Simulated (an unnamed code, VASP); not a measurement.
SnO in VASP and in the unnamed code

```
Sn O
1.0
     3.35500    0.00000    0.00000
     0.00000    5.67410    0.00000
     0.00000    0.00000    4.22197
Sn O
2 2
Direct
  0.95258 0.20387 0.56644
  0.50000 0.76809 0.01314
  0.00000 0.89125 0.73686
  0.50000 0.10875 0.23686
```

Alike in both runs: task single point; functional PBEsol; k mesh 8 × 6 × 6; occupations gaussian, width 0.05 eV; no spin polarisation.

```csv
,VASP,unnamed code
version,VASP 6.6.1,unnamed code
potentials or method,"VASP PAW PBE potentials, release 64 (Sn_d, O)","scalar-relativistic, plane waves, PAW"
plane-wave cutoff (eV),600,420
valence electrons in the cell,40,40
```

The unnamed code gave:

* gap on the k mesh at the Fermi level (eV): 1.39
* least direct gap on the mesh (eV): 1.84
* pressure (GPa): 1.6
* traceless stress, the component that is largest in VASP (GPa): 6.49
* rms of the force components (eV/Å): 1.230

Problem. Estimate VASP's values.

Solution. gap on the k mesh at the Fermi level (eV): 1.38; least direct gap on the mesh (eV): 1.83; pressure (GPa): 1.7; traceless stress, the component that is largest in VASP (GPa): 6.57; rms of the force components (eV/Å): 1.244.

VASP's potentials were made for PBE, not for PBEsol. Atom by atom the forces differ by 0.035 eV/Å (rms over components). With one functional, cell and mesh, what is left measures potentials, basis and numerics.

Run times:

|  | VASP | unnamed code |
| --- | --- | --- |
| wall time | not given | 15 s |
| run on | 1 core | 1 thread |
| processor | virtual AMD Turin | Intel Xeon Platinum 8488C (Sapphire Rapids) |
| launch command | `mpirun -np 1 vasp_std > vasp.out` | `dft run input.yaml --threads 1 --pin off --max-ram 2560MiB --backend cpu --events-out ev --progress --plain --runs-dir out` |

Each time is that of a single run on a host shared with other jobs, which can slow it. A time includes anything else that the run computed. The unnamed code was a development build.
